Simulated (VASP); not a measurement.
# BP (R3m) in VASP: further runs

The runs below take BP through single point, with r2SCAN.

All numbers are computed with VASP 6.6.1; they aren't measurements. Logs are shortened: lines on timing, memory, paths and dates and some standing lists are left out, and cuts for length are marked.

## (1) The cell of the first run

It takes space group R3m (No. 160, trigonal). Conventional cell: a = 3.080 Å, b = 3.080 Å, c = 7.918 Å, α = 90.00°, β = 90.00°, γ = 120.00°. B (site symmetry 3m) has 4 P at 1.90 to 1.96 Å within 2.5 Å. Within 2.5 Å of P (site symmetry 3m) lie 4 B at 1.90 to 1.96 Å.

## (2) Single point, r2SCAN (epitaxial 111 strain -4.0%)

Contents of POSCAR:

```
BP
1.0
    0.0720737005      2.2496567426      2.2496567426
    2.2496567426      0.0720737005      2.2496567426
    2.2496567426      2.2496567426      0.0720737005
B P
1 1
Direct
    0.0014978464      0.0014978464      0.0014978464
    0.2485021536      0.2485021536      0.2485021536
```

Contents of INCAR.step1:

```
SYSTEM = BP
PREC = Accurate
ENCUT = 520
ISMEAR = 0
SIGMA = 0.01
LREAL = .FALSE.
LASPH = .TRUE.
NELM = 100
NBANDS = 11
GGA = PE
ALGO = Normal
EDIFF = 1E-4
LWAVE = .TRUE.
LCHARG = .FALSE.
```

Contents of INCAR.step2:

```
SYSTEM = BP
PREC = Accurate
ENCUT = 520
EDIFF = 1E-6
ISMEAR = 0
SIGMA = 0.01
LREAL = .FALSE.
LASPH = .TRUE.
NELM = 100
ALGO = Normal
ISIF = 2
LWAVE = .FALSE.
LCHARG = .FALSE.
METAGGA = R2SCAN
LMIXTAU = .TRUE.
NBANDS = 11
ISTART = 1
```

Contents of KPOINTS:

```
Automatic mesh
0
G
  10 10 10
  0 0 0
```

Potentials or basis: VASP PAW PBE potentials, release 64 (B, P).

Run with:

```
cat potpaw_PBE.64/B/POTCAR potpaw_PBE.64/P/POTCAR > POTCAR
cp INCAR.step1 INCAR
mpirun -np 1 vasp_std > vasp.out
cp INCAR.step2 INCAR
mpirun -np 1 vasp_std > vasp.out
```

OUTCAR:

```text
SYSTEM = BP
   PREC = Accurate
   ENCUT = 520
   EDIFF = 1E-6
   ISMEAR = 0
   LREAL = .FALSE.
   LASPH = .TRUE.
   NELM = 100
   ISIF = 2
   METAGGA = R2SCAN
   ISTART = 1

 ion  position               nearest neighbor table
   1  0.001  0.001  0.001-   2 1.90   2 1.90   2 1.90   2 1.96
   2  0.249  0.249  0.249-   1 1.90   1 1.90   1 1.90   1 1.96

  LATTYP: Found a trigonal (rhomboedric) cell.
 ALAT       =     3.1823113514
 COS(alpha) =     0.5317647389

  Lattice vectors:

 A1 = (   0.0720737005,   2.2496567426,   2.2496567426)
 A2 = (   2.2496567426,   0.0720737005,   2.2496567426)
 A3 = (   2.2496567426,   2.2496567426,   0.0720737005)

Analysis of symmetry for initial positions (statically):
=====================================================================
 Subroutine PRICEL returns:
 Original cell was already a primitive cell.

 Routine SETGRP: Setting up the symmetry group for a
 trigonal (rhombohedral) supercell.

 Subroutine GETGRP returns: Found  6 space group operations
 (whereof  6 operations were pure point group operations)
 out of a pool of 12 trial point group operations.

The static configuration has the point symmetry C_3v.

Analysis of symmetry for dynamics (positions and initial velocities):
=====================================================================
 Subroutine PRICEL returns:
 Original cell was already a primitive cell.

 Routine SETGRP: Setting up the symmetry group for a
 trigonal (rhombohedral) supercell.

 Subroutine GETGRP returns: Found  6 space group operations
 (whereof  6 operations were pure point group operations)
 out of a pool of 12 trial point group operations.

The dynamic configuration has the point symmetry C_3v.

 Subroutine INISYM returns: Found  6 space group operations
 (whereof  6 operations are pure point group operations),
 and found     1 'primitive' translations

----------------------------------------------------------------------------------------

                                     Primitive cell

  volume of cell :      21.6769

  direct lattice vectors                    reciprocal lattice vectors
     0.072073701  2.249656743  2.249656743    -0.233232498  0.225992239  0.225992239
     2.249656743  0.072073701  2.249656743     0.225992239 -0.233232498  0.225992239
     2.249656743  2.249656743  0.072073701     0.225992239  0.225992239 -0.233232498

  length of vectors
     3.182311351  3.182311351  3.182311351     0.395654372  0.395654372  0.395654372

  position of ions in fractional coordinates (direct lattice)
     0.001497846  0.001497846  0.001497846
     0.248502154  0.248502154  0.248502154

  ion indices of the primitive-cell ions
   primitive index   ion index
                 1           1
                 2           2

----------------------------------------------------------------------------------------

 KPOINTS: Automatic mesh

Automatic generation of k-mesh.
 Grid dimensions read from file:
 generate k-points for:   10   10   10

 Generating k-lattice:

  Cartesian coordinates                     Fractional coordinates (reciprocal lattice)
    -0.023323250  0.022599224  0.022599224     0.100000000  0.000000000  0.000000000
     0.022599224 -0.023323250  0.022599224     0.000000000  0.100000000  0.000000000
     0.022599224  0.022599224 -0.023323250     0.000000000  0.000000000  0.100000000

  Length of vectors
     0.039565437  0.039565437  0.039565437

  Shift w.r.t. Gamma in fractional coordinates (k-lattice)
     0.000000000  0.000000000  0.000000000

 Subroutine IBZKPT returns following result:
 ===========================================

 Found    116 irreducible k-points:

 Following reciprocal coordinates:
            Coordinates               Weight
  0.000000  0.000000  0.000000      1.000000
  0.100000 -0.000000 -0.000000      6.000000
  0.200000 -0.000000 -0.000000      6.000000
  0.300000 -0.000000 -0.000000      6.000000
  0.400000 -0.000000 -0.000000      6.000000
  0.500000 -0.000000 -0.000000      3.000000
[... 16 lines left out ...]
  0.300000  0.300000 -0.000000      6.000000
  0.400000  0.300000 -0.000000     12.000000
 [... further k-points ...]
   k-points           NKPTS =    116   k-points in BZ     NKDIM =    116   number of bands    NBANDS=     11
   number of dos      NEDOS =    301   number of ions     NIONS =      2
   total plane-waves  NPLWV =  13824
   dimension x,y,z NGX =    24 NGY =   24 NGZ =   24
   dimension x,y,z NGXF=    48 NGYF=   48 NGZF=   48
   ions per type =               1   1
   NGX,Y,Z   is equivalent  to a cutoff of  12.54, 12.54, 12.54 a.u.
   NGXF,Y,Z  is equivalent  to a cutoff of  25.08, 25.08, 25.08 a.u.
 SYSTEM =  BP
   PREC   = accura    normal or accurate (medium, high low for compatibility)
   ISTART =      1    job   : 0-new  1-cont  2-samecut
   ICHARG =      0    charge: 1-file 2-atom 10-const
   ISPIN  =      1    spin polarized calculation?
   LNONCOLLINEAR =      F non collinear calculations
   LSORBIT =      F    spin-orbit coupling
   LASPH  =      T    aspherical Exc in radial PAW
   ENCUT  =  520.0 eV  38.22 Ry    6.18 a.u.   5.92  5.92  5.92*2*pi/ulx,y,z
   NELM   =    100;   NELMIN=  2; NELMDL=  0     # of ELM steps
   EDIFF  = 0.1E-05   stopping-criterion for ELM
   LREAL  =      F    real-space projection
   EDIFFG = 0.1E-04   stopping-criterion for IOM
   NSW    =      0    number of steps for IOM
   IBRION =     -1    ionic relax: 0-MD 1-quasi-New 2-CG
   NFREE  =      0    steps in history (QN), initial steepest desc. (CG)
   ISIF   =      2    stress and relaxation
   ISYM   =      2    0-nonsym 1-usesym 2-fastsym
   POTIM  = 0.5000    time-step for ionic-motion
   TEBEG  =    0.0;   TEEND  =   0.0 temperature during run
   PSTRESS=    0.0 pullay stress
   NELECT =       8.0000    total number of electrons
   NUPDOWN=      -1.0000    fix difference up-down
   EMIN   =  10.00;   EMAX   =-10.00  energy-range for DOS
   EFERMI =   0.00;   METHOD = LEGACY
   ISMEAR =     0;   SIGMA  =   0.01  broadening in eV -4-tet -1-fermi 0-gaus
   EFERMI_NEDOS =   21; number of points for ismear=-14 and -15
   IALGO  =     38    algorithm
   IMIX   =      4    mixing-type and parameters
     AMIX     =   0.40;   BMIX     =  1.00
     AMIX_MAG =   1.60;   BMIX_MAG =  1.00
  volume/ion in A,a.u.               =      10.84        73.14
  Fermi-wavevector in a.u.,A,eV,Ry     =   1.174282  2.219071 18.761588  1.378938
  Thomas-Fermi vector in A             =   2.310681
   LORBIT       =      0    0 simple, 1 ext, 2 COOP (PROOUT), +10 PAW based schemes
   METAGGA = R2SCAN    functional components
   LHFCALC =     F    Hartree Fock is set to
   AEXX    =    0.0000 exact exchange contribution
   IVDW    =     0    specifies the selected vdW correction
   LEPSILON=     F    determine dielectric tensor
   LRPA    =     F    only Hartree local field effects (RPA)
 non-spin polarized calculation
 Gauss-broadening in eV      SIGMA  =   0.01
  energy-cutoff  :      520.00
  volume of cell :       21.68
 maximum number of plane-waves:       599
   NGX = 11   NGY = 11   NGZ = 11

 number of electron       8.0000000 magnetization

 Free energy of the ion-electron system (eV)
  ---------------------------------------------------
  ext. energy  EPLUGINS =         0.00000000
  ---------------------------------------------------
  free energy    TOTEN  =       -17.19745027 eV

  energy without entropy =      -17.19745027  energy(sigma->0) =      -17.19745027

 E-fermi :   8.5792     XC(G=0): -11.8445

 val. band max:        8.5028606957   @ k =   0.0000   0.0000   0.0000
 cond. band min:       9.4822649509   @ k =   0.5000   0.5000  -0.0000
 fundamental gap:      0.9794042553
 Fermi energy:         8.5791614847

 k-point     1 :       0.0000    0.0000    0.0000
  band No.  band energies     occupation
      1      -8.6662      2.00000
      2       7.9124      2.00000
      3       8.5029      2.00000
      4       8.5029      2.00000
      5      11.3942      0.00000
      6      12.3775      0.00000
      7      12.3775      0.00000
      8      17.6659      0.00000
      9      21.1915      0.00000
     10      21.1915      0.00000
     11      21.3698      0.00000

 k-point     2 :       0.1000   -0.0000   -0.0000
  band No.  band energies     occupation
      1      -8.4597      2.00000
      2       7.0387      2.00000
      3       7.6548      2.00000
      4       8.1375      2.00000
      5      11.9027      0.00000
      6      12.7872      0.00000
      7      12.8549      0.00000
      8      18.1412      0.00000
      9      20.3152      0.00000
     10      20.5255      0.00000
     11      22.0554      0.00000

 k-point     3 :       0.2000   -0.0000   -0.0000
  band No.  band energies     occupation
      1      -7.8465      2.00000
      2       4.4753      2.00000
      3       7.0339      2.00000
      4       7.4512      2.00000
      5      12.6460      0.00000
      6      13.1538      0.00000
      7      13.6245      0.00000
      8      18.8989      0.00000
      9      19.6723      0.00000
     10      20.0493      0.00000
     11      22.8648      0.00000

 k-point     4 :       0.3000   -0.0000   -0.0000
  band No.  band energies     occupation
      1      -6.8540      2.00000
      2       1.8200      2.00000
      3       6.5270      2.00000
      4       6.8530      2.00000
      5      12.7226      0.00000
      6      13.4018      0.00000
      7      13.8363      0.00000
      8      19.3003      0.00000
      9      20.2681      0.00000
     10      21.0053      0.00000
     11      23.3230      0.00000
[... 239 lines left out ...]
 k-point    22 :      -0.2000    0.2000    0.0000
  band No.  band energies     occupation
      1      -6.4933      2.00000
      2       2.6092      2.00000
      3       3.7292      2.00000
      4       6.7653      2.00000
      5      13.1044      0.00000
      6      13.9286      0.00000
      7      15.2511      0.00000
      8      17.6728      0.00000
      9      18.0938      0.00000
     10      23.9388      0.00000
     11      26.7389      0.00000

 k-point    23 :       0.3000    0.3000   -0.0000
  band No.  band energies     occupation
      1      -6.2955      2.00000
      2       3.1172      2.00000
      3       4.3910      2.00000
      4       4.9771      2.00000
      5       9.9738      0.00000
      6      12.5686      0.00000
      7      18.1599      0.00000
      8      18.3231      0.00000
      9      23.4288      0.00000
     10      23.7311      0.00000
     11      27.0143      0.00000

 k-point    24 :       0.4000    0.3000   -0.0000
  band No.  band energies     occupation
      1      -5.3526      2.00000
      2       1.6820      2.00000
      3       3.9404      2.00000
      4       4.0692      2.00000
      5      10.1228      0.00000
      6      12.4968      0.00000
      7      18.7010      0.00000
      8      19.1972      0.00000
      9      24.0325      0.00000
     10      25.0471      0.00000
     11      27.4256      0.00000

 [... further k-points ...]

------------------------ aborting loop because EDIFF is reached ----------------------------------------

  FORCE on cell =-STRESS in cart. coord.  units (eV):
  Direction    XX          YY          ZZ          XY          YZ          ZX
  --------------------------------------------------------------------------------------
  -------------------------------------------------------------------------------------
  Total        1.8962326      1.8962326      1.8962326     -0.9900596     -0.9900596     -0.9900596
  in kB      140.1537522    140.1537522    140.1537522    -73.1769757    -73.1769757    -73.1769757
  external PRESSURE =     140.1537522 kB  Pullay stress =       0.0000000 kB

 VOLUME and BASIS-vectors are now :
 -----------------------------------------------------------------------------
  energy-cutoff  :      520.00
  volume of cell :       21.68
      direct lattice vectors                 reciprocal lattice vectors
     0.072073701  2.249656743  2.249656743    -0.233232498  0.225992239  0.225992239
     2.249656743  0.072073701  2.249656743     0.225992239 -0.233232498  0.225992239
     2.249656743  2.249656743  0.072073701     0.225992239  0.225992239 -0.233232498

 POSITION                                       TOTAL-FORCE (eV/Angst)
 -----------------------------------------------------------------------------------
      0.00685      0.00685      0.00685        -0.008338     -0.008338     -0.008338
      1.13600      1.13600      1.13600         0.008338      0.008338      0.008338
 -----------------------------------------------------------------------------------
    total drift:                               -0.000028     -0.000028     -0.000028

  FREE ENERGIE OF THE ION-ELECTRON SYSTEM (eV)
  ---------------------------------------------------
  free  energy   TOTEN  =       -17.1974502669 eV

  energy  without entropy=      -17.1974502669  energy(sigma->0) =      -17.19745027
```

Run time: 75 s. Hardware: 1 thread of Intel Xeon 8259CL, shared host; peak memory 0.16 GiB.

Results:

```
Free energy            : -17.1975 eV
Pressure               : 14.0 GPa
Largest force          : 0.014 eV/Å
Band gap on the k mesh : 0.98 eV (least direct gap 2.89 eV)
```

Forces in eV/Å, atoms in the order of the input:
```
B   -0.008 -0.008 -0.008
P    0.008  0.008  0.008
```

Stress tensor (GPa, compression positive):
```
14.02 -7.32 -7.32
-7.32 14.02 -7.32
-7.32 -7.32 14.02
```

Levels at points of the mesh, in eV from the valence-band top:
| k point | band 1 | band 2 | band 3 | band 4 | band 5 | band 6 | band 7 | band 8 | band 9 |
| --- | --- | --- | --- | --- | --- | --- | --- | --- | --- |
| (0.00, 0.00, 0.00) | -17.17 | -0.59 | 0.00 | 0.00 | 2.89 | 3.87 | 3.87 | 9.16 | 12.69 |
| (0.50, 0.00, 0.00) | -13.22 | -10.25 | -2.39 | -2.16 | 4.03 | 4.69 | 5.02 | 10.86 | 14.88 |
| (0.50, 0.50, 0.00) | -11.58 | -9.73 | -5.11 | -4.51 | 0.98 | 1.87 | 13.38 | 13.61 | 17.31 |
| (0.50, 0.50, 0.50) | -13.80 | -10.33 | -1.75 | -1.75 | 5.17 | 5.21 | 5.21 | 11.43 | 15.54 |

Caveat: the cell differs from its parent crystal (epitaxial 111 strain -4.0%); the cell stands under pressure; the PAW data sets were made with another functional, which shifts forces and pressure a little. A k mesh can miss the band edges.

## (3) Single point, r2SCAN (epitaxial 111 strain -3.0%)

Contents of POSCAR:

```
BP
1.0
    0.0539243386      2.2541905375      2.2541905375
    2.2541905375      0.0539243386      2.2541905375
    2.2541905375      2.2541905375      0.0539243386
B P
1 1
Direct
    0.0010681758      0.0010681758      0.0010681758
    0.2489318242      0.2489318242      0.2489318242
```

Contents of INCAR.step1:

```
  PREC = Accurate
  ENCUT = 520
  ISMEAR = 0
  SIGMA = 0.01
  LREAL = F
  LASPH = T
  NELM = 80
  NBANDS = 11
  GGA = PE
  ALGO = Normal
  EDIFF = 1E-4
  LWAVE = T
  LCHARG = F
```

Contents of INCAR.step2:

```
  PREC = Accurate
  ENCUT = 520
  EDIFF = 1E-6
  ISMEAR = 0
  SIGMA = 0.01
  LREAL = F
  LASPH = T
  NELM = 80
  ALGO = Normal
  ISIF = 2
  LWAVE = F
  LCHARG = F
  METAGGA = R2SCAN
  LMIXTAU = T
  NBANDS = 11
  ISTART = 1
```

Contents of KPOINTS:

```
Automatic mesh
0
Gamma
  10 10 10
```

Potentials or basis: VASP PAW PBE potentials, release 64 (B, P).

Run with:

```
cat potpaw_PBE.64/B/POTCAR potpaw_PBE.64/P/POTCAR > POTCAR
cp INCAR.step1 INCAR
mpirun -np 1 vasp_std > vasp.out
cp INCAR.step2 INCAR
mpirun -np 1 vasp_std > vasp.out
```

It took 80 s on 1 thread of Intel Xeon 8259CL, shared host; peak memory 0.16 GiB.

Results (log left out):

```yaml
Free_energy: -17.2496 eV
Pressure: 9.9 GPa
Largest_force: 0.009 eV/Å
Band_gap_on_the_k_mesh: 1.16 eV (least direct gap 3.11 eV)
```

Forces in eV/Å, atoms in the order of the input:
```
B   -0.005 -0.005 -0.005
P    0.005  0.005  0.005
```

Stress tensor (GPa, compression positive):
```
 9.93 -5.27 -5.27
-5.27  9.93 -5.27
-5.27 -5.27  9.93
```

Levels at points of the mesh, in eV from the valence-band top:
```tsv
k point	band 1	band 2	band 3	band 4	band 5	band 6	band 7	band 8
(0.00, 0.00, 0.00)	-16.93	-0.41	0.00	0.00	3.11	3.82	3.82	8.86
(0.50, 0.00, 0.00)	-13.10	-10.05	-2.24	-2.08	4.11	4.75	5.03	10.89
(0.50, 0.50, 0.00)	-11.45	-9.57	-4.90	-4.47	1.16	1.87	13.33	13.51
(0.50, 0.50, 0.50)	-13.52	-10.10	-1.78	-1.78	4.91	5.16	5.16	11.31
```

Caveat: the cell differs from its parent crystal (epitaxial 111 strain -3.0%); the cell stands under pressure; the PAW data sets were made with another functional, which shifts forces and pressure a little. A k mesh can miss the band edges.

[end of part 1 of 2]
